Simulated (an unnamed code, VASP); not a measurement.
## One calculation of WS2, two programs

File INCAR:

```
SYSTEM = WS2
  PREC = Accurate
  ENCUT = 520
  EDIFF = 1E-6
  ISMEAR = 0
  SIGMA = 0.01
  LREAL = .FALSE.
  LASPH = .TRUE.
  NELM = 80
  ALGO = Normal
  ISIF = 2
  LWAVE = .FALSE.
  LCHARG = .TRUE.
  LDIPOL = .TRUE.
  IDIPOL = 3
  DIPOL = 0.5 0.5 0.292
  GGA = PE
  LELF = .TRUE.
  LVHAR = .TRUE.
  LVACPOTAV = .TRUE.
  NBANDS = 20
```

The input KPOINTS:

```
Automatic mesh
0
G
  9 9 1
  0 0 0
```

The input POSCAR:

```
WS2
1.0
    3.1803123180      0.0000000000      0.0000000000
   -1.5901561590      2.7542312593      0.0000000000
    0.0000000000      0.0000000000     30.8325707176
W S
1 2
Direct
    0.3333333333      0.6666666667      0.2918991116
    0.6666666667      0.3333333333      0.3424814092
    0.6666666667      0.3333333333      0.2413168140
```

Input for the unnamed code:

```yaml
crystal:
  lattice:
    - [3.180312318, 0.0, 0.0]
    - [-1.590156159, 2.7542312593, 0.0]
    - [0.0, 0.0, 30.8325707176]
  atoms:
    - { symbol: W, position: [0.3333333333, 0.6666666667, 0.2918991116] }
    - { symbol: S, position: [0.6666666667, 0.3333333333, 0.3424814092] }
    - { symbol: S, position: [0.6666666667, 0.3333333333, 0.241316814] }
  periodic: [true, true, false]
kpoints:
  mp_grid: { grid: [9, 9, 1] }
hamiltonian:
  xc: pbe
scf:
  occupations: { method: fixed }
output:
  optics:
    e_range: [0, 14]
    de: 0.05
    sigma: 0.1
    bands: { spectra_wanted_up_to: 14 }
    scissors: 0.485
```

Alike in both runs: task single point; functional PBE; k mesh 9 × 9 × 1; no spin polarisation.

```csv
,VASP,unnamed code
version,VASP 6.6.1,unnamed code
potentials or method,"VASP PAW PBE potentials, release 64 (W_sv, S)","plane waves, PAW"
plane-wave cutoff (eV),520,420
occupations,"gaussian, width 0.01 eV",fixed
valence electrons in the cell,26,26
```

```csv
,VASP,unnamed code,unnamed code less VASP
gap on the k mesh at the Fermi level (eV),1.81,1.81,-0.003
```

Spin-orbit coupling is off throughout.

How long it took:

- unnamed code: 14 s of wall time on 4 threads of an AMD EPYC 7R13 (Zen 3), started by `dft run input.yaml --threads 4 --pin off --max-ram 5529MiB --backend cpu --events-out ev --progress --plain --runs-dir out`.

Each time is that of a single run on a shared host, so it is rough. A time includes anything else that the run computed. The unnamed code was a development build.
